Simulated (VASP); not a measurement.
As2S:

```
CELL_PARAMETERS angstrom
4.11867 0.00000 0.00000
-2.05934 3.56688 0.00000
0.00000 0.00000 4.45825
ATOMIC_POSITIONS crystal
As 0.33333 0.66667 0.50000
As 0.66667 0.33333 0.50000
S 0.00000 0.00000 0.00000
```

The cell was generated, and may not be a known phase.

```yaml
Program: VASP 6.6.1
Task: relaxation of cell and atoms
Functional: PBE
Potentials_or_basis: VASP PAW PBE potentials, release 64 (As, S)
Cutoff: 500 eV
k_mesh: 6 × 6 × 4
Occupations: gaussian, width 0.1 eV
Spin: no spin polarisation
```

At the start: pressure 5.0 GPa; volume 21.83 Å³/atom.

**Question.** Where does the relaxation end?

**Answer.** Over 19 steps the energy falls by 269.0 meV/atom and the volume is 18.78 Å³/atom (-14.0 %); space group P6/mmm (No. 191, to 0.1 Å) before and after.

Step by step:
```tsv
step	energy change (eV)	largest force (eV/Å)	pressure (GPa)	volume (Å³)
1	0.0000	0.0000	5.00	65.50
2	-0.3677	0.0000	-5.00	71.74
3	-0.3776	0.0000	-3.75	70.73
4	-0.5042	0.0000	-2.19	66.49
5	-0.5497	0.0000	-0.64	63.51
6	-0.6194	0.0000	3.06	57.63
7	-0.2821	0.0000	21.50	46.17
8	-0.6576	0.0000	4.86	55.55
9	-0.6438	0.0000	10.14	51.19
10	-0.6746	0.0000	6.29	54.08
11	-0.7235	0.0000	6.06	53.46
12	-0.7429	0.0000	6.04	52.83
13	-0.7433	0.0000	6.08	52.67
14	-0.7726	0.0000	4.34	53.61
15	-0.8064	0.0000	0.38	56.10
16	-0.8067	0.0000	0.06	56.33
17	-0.8066	0.0000	-0.04	56.41
18	-0.8068	0.0000	-0.05	56.39
19	-0.8071	0.0000	-0.07	56.34
```

Final structure:
```xyz
3
Lattice="4.4851 0.0000 0.0000 -2.2426 3.8842 0.0000 0.0000 0.0000 3.2339" Properties=species:S:1:pos:R:3 pbc="T T T"
As    0.0000    2.5895    1.6169
As    2.2426    1.2947    1.6169
S     0.0000    0.0000    0.0000
```

Caveat: a cell axis changed by over 15 % at a fixed basis, so the end point is rough.

Time and hardware: the PBE cell relaxation behind this (3 atoms in its input) needed 4.7 min of wall time on one MPI rank of Intel Xeon (Emerald Rapids). Command: `mpirun -np 1 vasp_std > vasp.out`. The host was shared with other jobs.
